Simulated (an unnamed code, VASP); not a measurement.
Zn in VASP and in the unnamed code

```
CELL_PARAMETERS angstrom
2.76567 0.00000 0.00000
-1.38283 2.39514 0.00000
0.00000 0.00000 8.94760
ATOMIC_POSITIONS crystal
Zn 0.00000 0.00000 0.50000
Zn 0.66667 0.33333 0.24618
Zn 0.66667 0.33333 0.75382
```

Alike in both runs: task relaxation of cell and atoms; functional PBE; k mesh 6 × 6 × 2; occupations gaussian, width 0.1 eV; no spin polarisation.

|  | VASP | unnamed code |
| --- | --- | --- |
| version | VASP 6.6.1 | unnamed code |
| potentials or method | VASP PAW PBE potentials, release 64 (Zn), cutoff 500 eV | scalar-relativistic, plane waves, PAW |
| valence electrons in the cell | 36 | 36 |

VASP gave:

```
gap on the k mesh at the Fermi level, each at its own relaxed structure (eV) : none
relaxed volume (Å³/atom)                                                     : 19.75
relaxed cell length with the largest relative difference (Å)                 : 10.199
```

**Question.** What did the unnamed code give for the same quantities?

**Answer.** gap on the k mesh at the Fermi level, each at its own relaxed structure (eV): none; relaxed volume (Å³/atom): 16.63; relaxed cell length with the largest relative difference (Å): 8.655.

A gap of «none» marks a metal or a gap that the smearing closes. One of these differences is far larger than is usual between the two programs; its cause wasn't traced.

The k mesh is coarse, so the values compare programs but aren't converged.

Run times:

- unnamed code: 9.9 s of wall time on 2 threads of an Arm Neoverse V1, started by `dft run input.yaml --threads 2 --pin off --max-ram 5120MiB --backend cpu --events-out ev --progress --plain --runs-dir out`.

Each time is that of a single run on a host shared with other jobs, which can slow it. The unnamed code's time covers its whole relaxation, of 9 steps. The unnamed code was a development build.
